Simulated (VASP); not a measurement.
Set up this calculation in VASP 6.6.1, as the native input.

- Task: single point
- Functional: PBEsol
- Dispersion: D3(BJ)
- Potentials or basis: VASP PAW PBE potentials, release 64 (P)
- Cutoff: 520 eV
- k mesh: 14 × 14 × 12
- Occupations: gaussian, width 0.1 eV
- Spin: no spin polarisation
- Dipole correction: no
- Further INCAR settings: ALGO = Normal; EDIFF = 1e-06; NBANDS = 18

The structure of P lies in POSCAR:

```
P
1.0
    1.6745702520     -4.9477782965      0.0000000000
    1.6745702520      4.9477782965      0.0000000000
    0.0000000000      0.0000000000      3.8298057094
P
4
Direct
    0.1111676012      0.8888323988      0.9430552443
    0.6111676012      0.3888323988      0.5569447557
    0.8888323988      0.1111676012      0.0569447557
    0.3888323988      0.6111676012      0.4430552443
```

The input as run:

INCAR

```
SYSTEM = P
PREC     = Accurate       ! precision mode
ENCUT    = 520            ! plane-wave cutoff, eV
EDIFF    = 1E-6           ! SCF threshold, eV
ISMEAR   = 0              ! smearing method
SIGMA    = 0.1            ! smearing width, eV
LREAL    = .FALSE.        ! projectors in reciprocal space
LASPH    = .TRUE.         ! aspherical terms in the spheres
NELM     = 60             ! most SCF steps
ALGO     = Normal         ! electronic algorithm
ISIF     = 2              ! what is computed and relaxed
LWAVE    = .FALSE.        ! write WAVECAR
LCHARG   = .TRUE.         ! write CHGCAR
GGA      = PS             ! functional
IVDW     = 12             ! dispersion correction
LELF     = .TRUE.         ! ELF
LVHAR    = .TRUE.       
NBANDS   = 18             ! bands
```

KPOINTS

```
regular mesh
0
G
  14 14 12
  0 0 0
```

Potentials or basis: VASP PAW PBE potentials, release 64 (P).

The run is started by

```bash
$ cat potpaw_PBE.64/P/POTCAR > POTCAR
$ mpirun -np 1 vasp_std > vasp.out
```

Results of the run:

The pressure is 0.0 GPa, the largest force is 0.039 eV/Å and the band gap on the k mesh is zero (bands 10 and 11 overlap by 0.70 eV). The dispersion energy per atom is -0.356 eV.

Caveat: the PAW data sets were made with another functional, which shifts forces and pressure a little.

Run time: 4.3 min on 1 thread of AMD EPYC 9R45 (Zen 5) (shared host), peak memory 0.4 GiB.
